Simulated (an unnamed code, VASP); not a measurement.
Two plane-wave programs on InH3O3

```xyz
28
Lattice="5.6089 3.2383 2.3138 -5.6089 3.2383 2.3138 0.0000 -6.4766 2.3138" Properties=species:S:1:pos:R:3 pbc="T T T"
In    0.0000   -3.2383    1.1569
In    0.0000    0.0000    3.4707
In    2.8045    1.6192    1.1569
In   -2.8045    1.6192    1.1569
H     1.5530   -2.0175    2.8999
H    -1.5530    2.0175    4.0414
H    -3.6050    2.3577    3.5636
H     3.6050   -2.3577    3.3777
H    -3.8443   -1.9431    3.3777
H     3.8443    1.9431    3.5636
H     2.5237    0.3362    4.0414
H    -2.5237   -0.3362    2.8999
H    -0.9707   -2.3537    4.0414
H     0.9707    2.3537    2.8999
H     0.2394    4.3008    3.3777
H    -0.2394   -4.3008    3.5636
O     0.8968   -1.5953    2.2920
O    -0.8968    1.5953    4.6493
O    -2.8760    2.7542    3.0177
O     2.8760   -2.7542    3.9237
O    -3.8232   -1.1136    3.9237
O     3.8232    1.1136    3.0177
O     1.8299   -0.0210    4.6493
O    -1.8299    0.0210    2.2920
O    -0.9332   -1.5742    4.6493
O     0.9332    1.5742    2.2920
O     0.9472    3.8678    3.9237
O    -0.9472   -3.8678    3.0177
```

Alike in both runs: task electric field gradients; functional r2SCAN; k mesh 4 × 4 × 4; occupations fermi-dirac, width 0.02 eV; no spin polarisation.

|  | VASP | unnamed code |
| --- | --- | --- |
| version | VASP 6.6.1 | unnamed code |
| potentials or method | VASP PAW PBE potentials, release 64 (In_d, H, O) | plane-wave PAW, scalar-relativistic |
| plane-wave cutoff (eV) | 520 | 500 |
| valence electrons in the cell | 136 | 136 |

The unnamed code gave:

- gap on the k mesh at the Fermi level (eV): 3.55
- pressure (GPa): -0.3
- rms of the force components (eV/Å): 0.059
- size of Vzz on the site where it differs most (V/Å²): 58.7

Problem. Which values does VASP return?

Solution. gap on the k mesh at the Fermi level (eV): 3.56; pressure (GPa): 0.2; rms of the force components (eV/Å): 0.010; size of Vzz on the site where it differs most (V/Å²): 54.0.

VASP's potentials were made for PBE, not for r2SCAN. Atom by atom the forces differ by 0.066 eV/Å (rms over components).

Cost of the runs:

- unnamed code: 50 s of wall time on 1 thread of an Intel Xeon Platinum 8375C (Ice Lake), started by `dft run input.yaml --threads 1 --pin off --max-ram 2560MiB --backend cpu --events-out ev --progress --plain --runs-dir out`.

Each time is that of a single run on a host shared with other jobs, which can slow it. A run may also have computed things that aren't shown. The unnamed code was a development build. These times show the scale of the cost.
